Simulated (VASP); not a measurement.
Write the native input for VASP 6.6.1 that does the following.

```yaml
Task: single point
Functional: PBEsol
Potentials_or_basis: VASP PAW PBE potentials, release 64 (Rh_pv)
Cutoff: 520 eV
k_mesh: 6 × 6 × 4
Occupations: gaussian, width 0.1 eV
Spin: no spin polarisation
Dipole_correction: no
Further_INCAR_settings: ALGO = Fast; EDIFF = 1e-07; NBANDS = 38
```

The structure of Rh lies in POSCAR:

```
Rh
1.0
    2.0453516453     -3.4664917326      0.0000000000
    2.0453516453      3.4664917326      0.0000000000
    0.0000000000      0.0000000000      4.0961446234
Rh
4
Direct
    0.1525000000      0.8475000000      0.0785000000
    0.6525000000      0.3475000000      0.4215000000
    0.8475000000      0.1525000000      0.9215000000
    0.3475000000      0.6525000000      0.5785000000
```

The input as run:

INCAR

```
ALGO = Fast
EDIFF = 1E-7
ENCUT = 520
GGA = PS
ISIF = 2
ISMEAR = 0
LASPH = T
LCHARG = F
LREAL = F
LWAVE = F
NBANDS = 38
NELM = 100
PREC = Accurate
SIGMA = 0.1
```

KPOINTS

```
k-points
0
Gamma
  6 6 4
```

Potentials or basis: VASP PAW PBE potentials, release 64 (Rh_pv).

Launch:

```bash
$ cat potpaw_PBE.64/Rh_pv/POTCAR > POTCAR
$ mpirun -np 1 vasp_std > vasp.out
```

Results of the run:

```json
{"Pressure": "32.4 GPa", "Largest force": "0.813 eV/Å", "Band gap on the k mesh": "zero (bands 30 and 31 overlap by 0.34 eV)"}
```

Caveat: the k points lie up to 0.38 Å⁻¹ apart; the PAW data sets were made with another functional, which shifts forces and pressure a little.

Run time: 41 s on 1 thread of AMD EPYC 9R45 96-Core Processor (Zen 5), on a shared host, peak memory 0.17 GiB.
